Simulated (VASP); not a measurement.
# HfC2 (I4/mmm) in VASP: single point with PBE

Aim: the single point of HfC2 with PBE.

Everything below comes from runs of VASP 6.6.1. Logs are shortened: lines on timing, memory, paths and dates and some standing lists are left out, and cuts for length are marked.

## (1) The cell of the first run

Symmetry: I4/mmm, No. 139, tetragonal system. Conventional cell: a = 3.260 Å, b = 3.260 Å, c = 8.141 Å, α = 90.00°, β = 90.00°, γ = 90.00°. Within 3.5 Å of Hf (site symmetry 4/mmm) lie 10 C at 2.66 to 2.70 Å and 4 Hf at 3.26 Å. Within 3.5 Å of C (site symmetry 4mm) lie 9 C at 2.63 to 3.26 Å and 5 Hf at 2.66 to 2.70 Å.

The cell was generated, and may not be a known phase.

## (2) Single point, PBE

The input, INCAR:

```
  PREC = Accurate
  ENCUT = 600
  EDIFF = 1E-6
  ISMEAR = 0
  SIGMA = 0.1
  LREAL = F
  LASPH = T
  NELM = 120
  ALGO = Normal
  ISIF = 2
  LWAVE = F
  LCHARG = F
  GGA = PE
  NBANDS = 16
  GGA_COMPAT = F
```

The input, KPOINTS:

```
regular mesh
0
Gamma
  8 8 8
```

The input, POSCAR:

```
HfC2
1.0
   -1.6300729600      1.6300729600      4.0706756300
    1.6300729600     -1.6300729600      4.0706756300
    1.6300729600      1.6300729600     -4.0706756300
Hf C
1 2
Direct
    0.0000000000      0.0000000000      0.0000000000
    0.3271827700      0.3271827700      0.0000000000
    0.6728172300      0.6728172300      0.0000000000
```

Potentials or basis: VASP PAW PBE potentials, release 64 (Hf_pv, C).

Command:

```bash
$ cat potpaw_PBE.64/Hf_pv/POTCAR potpaw_PBE.64/C/POTCAR > POTCAR
$ mpirun -np 1 vasp_std > vasp.out
```

OUTCAR:

```text
PREC = Accurate
   ENCUT = 600
   EDIFF = 1E-6
   ISMEAR = 0
   LREAL = F
   LASPH = T
   NELM = 120
   ISIF = 2
   GGA = PE

 ion  position               nearest neighbor table
   1  0.000  0.000  0.000-   2 2.66   3 2.66   3 2.70   2 2.70   3 2.70   3 2.70   3 2.70   2 2.70
                             2 2.70   2 2.70
   2  0.327  0.327  0.000-   1 2.66   1 2.70   1 2.70   1 2.70   1 2.70
   3  0.673  0.673  0.000-   1 2.66   1 2.70   1 2.70   1 2.70   1 2.70

  LATTYP: Found a body centered tetragonal cell.
 ALAT       =     3.2601459200
 C/A-ratio  =     2.4972352342

  Lattice vectors:

 A1 = (  -1.6300729600,   1.6300729600,   4.0706756300)
 A2 = (   1.6300729600,  -1.6300729600,   4.0706756300)
 A3 = (   1.6300729600,   1.6300729600,  -4.0706756300)

Analysis of symmetry for initial positions (statically):
=====================================================================
 Subroutine PRICEL returns:
 Original cell was already a primitive cell.

 Routine SETGRP: Setting up the symmetry group for a
 body centered tetragonal supercell.

 Subroutine GETGRP returns: Found 16 space group operations
 (whereof 16 operations were pure point group operations)
 out of a pool of 16 trial point group operations.

The static configuration has the point symmetry D_4h.

Analysis of symmetry for dynamics (positions and initial velocities):
=====================================================================
 Subroutine PRICEL returns:
 Original cell was already a primitive cell.

 Routine SETGRP: Setting up the symmetry group for a
 body centered tetragonal supercell.

 Subroutine GETGRP returns: Found 16 space group operations
 (whereof 16 operations were pure point group operations)
 out of a pool of 16 trial point group operations.

The dynamic configuration has the point symmetry D_4h.

 Subroutine INISYM returns: Found 16 space group operations
 (whereof 16 operations are pure point group operations),
 and found     1 'primitive' translations

----------------------------------------------------------------------------------------

                                     Primitive cell

  volume of cell :      43.2654

  direct lattice vectors                    reciprocal lattice vectors
[... 81 lines left out ...]
   ISTART =      0    job   : 0-new  1-cont  2-samecut
   ICHARG =      2    charge: 1-file 2-atom 10-const
   ISPIN  =      1    spin polarized calculation?
   LNONCOLLINEAR =      F non collinear calculations
   LSORBIT =      F    spin-orbit coupling
   LASPH  =      T    aspherical Exc in radial PAW
   ENCUT  =  600.0 eV  44.10 Ry    6.64 a.u.   9.34  9.34  9.34*2*pi/ulx,y,z
   NELM   =    120;   NELMIN=  2; NELMDL= -5     # of ELM steps
   EDIFF  = 0.1E-05   stopping-criterion for ELM
   LREAL  =      F    real-space projection
   EDIFFG = 0.1E-04   stopping-criterion for IOM
   NSW    =      0    number of steps for IOM
   IBRION =     -1    ionic relax: 0-MD 1-quasi-New 2-CG
   NFREE  =      0    steps in history (QN), initial steepest desc. (CG)
   ISIF   =      2    stress and relaxation
   ISYM   =      2    0-nonsym 1-usesym 2-fastsym
   POTIM  = 0.5000    time-step for ionic-motion
   TEBEG  =    0.0;   TEEND  =   0.0 temperature during run
   PSTRESS=    0.0 pullay stress
   NELECT =      18.0000    total number of electrons
   NUPDOWN=      -1.0000    fix difference up-down
   EMIN   =  10.00;   EMAX   =-10.00  energy-range for DOS
   EFERMI =   0.00;   METHOD = LEGACY
   ISMEAR =     0;   SIGMA  =   0.10  broadening in eV -4-tet -1-fermi 0-gaus
   EFERMI_NEDOS =   21; number of points for ismear=-14 and -15
   IALGO  =     38    algorithm
   IMIX   =      4    mixing-type and parameters
     AMIX     =   0.40;   BMIX     =  1.00
     AMIX_MAG =   1.60;   BMIX_MAG =  1.00
  volume/ion in A,a.u.               =      14.42        97.32
  Fermi-wavevector in a.u.,A,eV,Ry     =   1.222134  2.309498 20.321817  1.493611
  Thomas-Fermi vector in A             =   2.357292
   LORBIT       =      0    0 simple, 1 ext, 2 COOP (PROOUT), +10 PAW based schemes
   GGA     = PE    functional components
   LHFCALC =     F    Hartree Fock is set to
   AEXX    =    0.0000 exact exchange contribution
   IVDW    =     0    specifies the selected vdW correction
   LEPSILON=     F    determine dielectric tensor
   LRPA    =     F    only Hartree local field effects (RPA)
 non-spin polarized calculation
 Gauss-broadening in eV      SIGMA  =   0.10
  energy-cutoff  :      600.00
  volume of cell :       43.27
 maximum number of plane-waves:      1463
 NGX is ok and might be reduce to    40

 number of electron      18.0000000 magnetization

 Free energy of the ion-electron system (eV)
  ---------------------------------------------------
  ext. energy  EPLUGINS =         0.00000000
  ---------------------------------------------------
  free energy    TOTEN  =       -22.39641059 eV

  energy without entropy =      -22.38122237  energy(sigma->0) =      -22.38881648

 E-fermi :   3.5668     XC(G=0): -11.0692

 val. band max:        3.5656718422   @ k =  -0.3750   0.2500  -0.0000
 cond. band min:       3.5691891819   @ k =  -0.2500   0.2500   0.0000
 fundamental gap:      0.0035173398
 Fermi energy:         3.5667902450

 k-point     1 :       0.0000    0.0000    0.0000
  band No.  band energies     occupation
      1     -27.0804      2.00000
      2     -26.9748      2.00000
      3     -26.9748      2.00000
      4      -8.2778      2.00000
      5      -2.8186      2.00000
      6      -0.4105      2.00000
[... 433 lines left out ...]
      3     -27.0382      2.00000
      4      -5.4211      2.00000
      5      -4.7926      2.00000
      6       0.3004      2.00000
[... 8 lines left out ...]
     15       9.7646      0.00000
     16       9.9517      0.00000

 [... further k-points ...]
[... 5 lines left out ...]
  --------------------------------------------------------------------------------------
  -------------------------------------------------------------------------------------
  Total       -7.7261341     -7.7261341    -12.0974274      0.0000000      0.0000000     -0.0000000
  in kB     -286.1094795   -286.1094795   -447.9845442      0.0000000      0.0000000     -0.0000000
  external PRESSURE =    -340.0678344 kB  Pullay stress =       0.0000000 kB

 VOLUME and BASIS-vectors are now :
 -----------------------------------------------------------------------------
  energy-cutoff  :      600.00
  volume of cell :       43.27
      direct lattice vectors                 reciprocal lattice vectors
    -1.630072960  1.630072960  4.070675630     0.000000000  0.306734737  0.122829733
     1.630072960 -1.630072960  4.070675630     0.306734737  0.000000000  0.122829733
     1.630072960  1.630072960 -4.070675630     0.306734737  0.306734737  0.000000000

 POSITION                                       TOTAL-FORCE (eV/Angst)
 -----------------------------------------------------------------------------------
      0.00000      0.00000      0.00000         0.000000      0.000000      0.000000
      0.00000      0.00000      2.66371         0.000000      0.000000      0.125135
      0.00000      0.00000      5.47764        -0.000000     -0.000000     -0.125135
 -----------------------------------------------------------------------------------
    total drift:                               -0.000000     -0.000000      0.000000

  FREE ENERGIE OF THE ION-ELECTRON SYSTEM (eV)
  ---------------------------------------------------
  free  energy   TOTEN  =       -22.3964105899 eV

  energy  without entropy=      -22.3812223690  energy(sigma->0) =      -22.38881648
```

stdout:

```text
POSCAR found type information on POSCAR HfC
 POSCAR found :  2 types and       3 ions
 scaLAPACK will be used
 LDA part: xc-table for (Slater+PW92), standard interpolation
 POSCAR, INCAR and KPOINTS ok, starting setup
 FFT: planning ... GRIDC
 FFT: planning ... GRID_SOFT
 FFT: planning ... GRID
 WAVECAR not read
 entering main loop
```

Run time: 85 s. Hardware: 1 thread of Intel Xeon (Emerald Rapids), shared host; peak memory 0.26 GiB.

What came out:

* Free energy: -22.3964 eV
* Pressure: -34.0 GPa
* Largest force: 0.125 eV/Å
* Band gap on the k mesh: zero (bands 9 and 10 overlap by 1.13 eV)

Forces on the atoms (eV/Å):
```
Hf   0.000  0.000  0.000
C    0.000  0.000  0.125
C    0.000  0.000 -0.125
```

Caveat: the stress differs along the axes, from -45 to -29 GPa; spin-orbit coupling is left out, which moves the levels of the heavy elements.
